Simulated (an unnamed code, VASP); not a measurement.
**Zn2CdO3: VASP beside the unnamed code**

```
Zn Cd O
1.0
     5.20097    0.00000    0.00000
    -2.60048    4.50417    0.00000
     0.00000    0.00000    6.06147
Zn Cd O
4 2 6
Direct
  0.33333 0.66667 0.25000
  0.66667 0.33333 0.75000
  0.00000 0.00000 0.50000
  0.00000 0.00000 0.00000
  0.66667 0.33333 0.25000
  0.33333 0.66667 0.75000
  0.80963 0.61926 0.25000
  0.19037 0.38074 0.75000
  0.19037 0.80963 0.75000
  0.38074 0.19037 0.25000
  0.80963 0.19037 0.25000
  0.61926 0.80963 0.75000
```

Change from the starting cell: species swapped into the Na2CO3 type (P6_3/mmc, No. 194).

Alike in both runs: task single point; functional PBE; k mesh 6 × 6 × 4; occupations gaussian, width 0.1 eV; no spin polarisation.

```csv
,VASP,unnamed code
version,VASP 6.6.1,unnamed code
potentials or method,"VASP PAW PBE potentials, release 64 (Zn, Cd, O)","scalar-relativistic, plane waves, PAW"
plane-wave cutoff (eV),520,420
valence electrons in the cell,108,124
```

```csv
,VASP,unnamed code,unnamed code less VASP
gap on the k mesh at the Fermi level (eV),none,none,-
rms of the force components (eV/Å),37.425,33.042,-4.3821
```

Atom by atom the forces differ by 4.382 eV/Å (rms over components). A gap of «none» marks a metal or a gap that the smearing closes. VASP's potentials hold 108 valence electrons a cell and the unnamed code's 124, so a difference there can come from the potentials and not from the codes.

Cost of the runs:

|  | VASP | unnamed code |
| --- | --- | --- |
| wall time | not given | 35 s |
| run on | 1 core | 1 thread |
| processor | Intel Xeon 8259CL | Intel Xeon at 2.5 GHz (Skylake/Cascade Lake) |
| launch command | `mpirun -np 1 vasp_std > vasp.out` | `dft run input.yaml --threads 1 --pin off --max-ram 2560MiB --backend cpu --events-out ev --progress --plain --runs-dir out` |

Each time is that of a single run on a shared host, so it is rough. A time includes anything else that the run computed. The unnamed code was a development build.
